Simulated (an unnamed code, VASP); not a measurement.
Al2As3: VASP beside the unnamed code

```xyz
5
Lattice="4.0637 0.0000 0.0000 -2.0318 3.5192 0.0000 0.0000 0.0000 6.3224" Properties=species:S:1:pos:R:3 pbc="T T T"
Al    0.0000    2.3462    1.5490
Al    2.0318    1.1731    4.7734
As    0.0000    0.0000    0.0000
As    0.0000    2.3462    4.0779
As    2.0318    1.1731    2.2444
```

Alike in both runs: task relaxation of cell and atoms; functional PBE; k mesh 6 × 6 × 4; occupations gaussian, width 0.1 eV; no spin polarisation.

|  | VASP | unnamed code |
| --- | --- | --- |
| version | VASP 6.6.1 | unnamed code |
| potentials or method | VASP PAW PBE potentials, release 64 (Al, As) | scalar-relativistic, plane waves, PAW |
| plane-wave cutoff (eV) | 600 | 420 |
| valence electrons in the cell | 21 | 51 |

|  | VASP | unnamed code | unnamed code less VASP |
| --- | --- | --- | --- |
| gap on the k mesh at the Fermi level, each at its own relaxed structure (eV) | none | none | - |
| relaxed volume (Å³/atom) | 19.42 | 19.40 | -0.019 |
| relaxed length of the cell vector where the two differ most in proportion (Å) | 8.074 | 8.050 | -0.0246 |

A gap of «none» marks a metal or a gap that the smearing closes. VASP's potentials hold 21 valence electrons a cell and the unnamed code's 51, so a difference there can come from the potentials and not from the codes.

Run times:

|  | VASP | unnamed code |
| --- | --- | --- |
| wall time | not given | 43 s |
| run on | 1 core | 1 thread |
| processor | Intel Xeon Platinum 8259CL (Skylake/Cascade Lake) | Intel Xeon 6975P-C (Granite Rapids) |
| launch command | `mpirun -np 1 vasp_std > vasp.out` | `dft run input.yaml --threads 1 --pin off --max-ram 2560MiB --backend cpu --events-out ev --progress --plain --runs-dir out` |

Each run was timed once on a host shared with other jobs, which can slow it. The unnamed code's time covers its whole relaxation, of 14 steps. The unnamed code was a development build.
